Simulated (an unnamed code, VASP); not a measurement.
**ZnS in VASP and in the unnamed code**

```
CELL_PARAMETERS angstrom
3.78159 0.00000 0.00000
-1.89079 3.27495 0.00000
0.00000 0.00000 6.20583
ATOMIC_POSITIONS crystal
Zn 0.33333 0.66667 0.00539
Zn 0.66667 0.33333 0.50539
S 0.33333 0.66667 0.37961
S 0.66667 0.33333 0.87961
```

Alike in both runs: functional r2SCAN; k mesh 12 × 12 × 6; occupations fermi-dirac, width 0.02 eV; no spin polarisation.

The unnamed code relaxed the structure, and its values are those at the end. VASP's run is a single point on that final structure, the one shown.

|  | VASP | unnamed code |
| --- | --- | --- |
| version | VASP 6.6.1 | unnamed code |
| potentials or method | VASP PAW PBE potentials, release 64 (Zn, S) | PAW plane waves |
| plane-wave cutoff (eV) | 520 | 500 |
| valence electrons in the cell | 36 | 36 |

```tsv
	VASP	unnamed code	unnamed code less VASP
gap on the k mesh at the Fermi level (eV)	2.88	2.87	-0.014
pressure (GPa)	1.7	1.6	-0.04
```

VASP's potentials were made for PBE, not for r2SCAN. The functional is the same, so the differences come from potentials, cutoffs and numerics. The unnamed code's warnings: stress scf threshold loose.

Time and hardware:

- unnamed code: 25 s of wall time on 2 threads of an Intel Xeon 6975P-C (Granite Rapids), started by `dft run input.yaml --threads 2 --pin off --max-ram 5120MiB --backend cpu --events-out ev --progress --plain --runs-dir out`.

Each time is that of a single run on a shared host, so it is rough. The unnamed code's time covers its whole relaxation, of 2 steps. The unnamed code was a development build. These times show the scale of the cost.
